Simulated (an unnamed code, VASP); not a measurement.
Two plane-wave programs on InSb

```
CELL_PARAMETERS angstrom
3.30480 0.00000 0.00000
0.00000 3.30480 0.00000
0.00000 0.00000 3.30480
ATOMIC_POSITIONS crystal
Sb 0.50000 0.50000 0.50000
In 0.00000 0.00000 0.00000
```

Alike in both runs: task relaxation of cell and atoms; functional PBEsol; k mesh 6 × 6 × 6; occupations gaussian, width 0.1 eV; no spin polarisation.

|  | VASP | unnamed code |
| --- | --- | --- |
| version | VASP 6.6.1 | unnamed code |
| potentials or method | VASP PAW PBE potentials, release 64 (Sb, In_d), cutoff 500 eV | scalar-relativistic, plane waves, PAW |
| valence electrons in the cell | 18 | 28 |

The unnamed code gave:

| Property | Result |
| --- | --- |
| gap on the k mesh at the Fermi level, each at its own relaxed structure (eV) | none |
| relaxed volume (Å³/atom) | 25.74 |
| relaxed cell length with the largest relative difference (Å) | 3.720 |

Task: Estimate VASP's values.

Result: gap on the k mesh at the Fermi level, each at its own relaxed structure (eV): none; relaxed volume (Å³/atom): 25.85; relaxed cell length with the largest relative difference (Å): 3.725.

VASP's potentials were made for PBE, not for PBEsol. A gap of «none» marks a metal or a gap that the smearing closes. VASP's potentials hold 18 valence electrons a cell and the unnamed code's 28, so a difference there can come from the potentials and not from the codes.

Spin-orbit coupling is off throughout. Noted on VASP's run: the volume moved by over 15 %; too few bands were computed for a metal, which touches its energy and stress.

Time and hardware:

- unnamed code: 10 s of wall time on 1 thread of an Intel Xeon Platinum 8259CL (Skylake/Cascade Lake), started by `dft run input.yaml --threads 1 --pin off --max-ram 2560MiB --backend cpu --events-out ev --progress --plain --runs-dir out`.

Each run was timed once on a shared host, so it is rough. The unnamed code's time covers its whole relaxation, of 8 steps. The unnamed code was a development build.
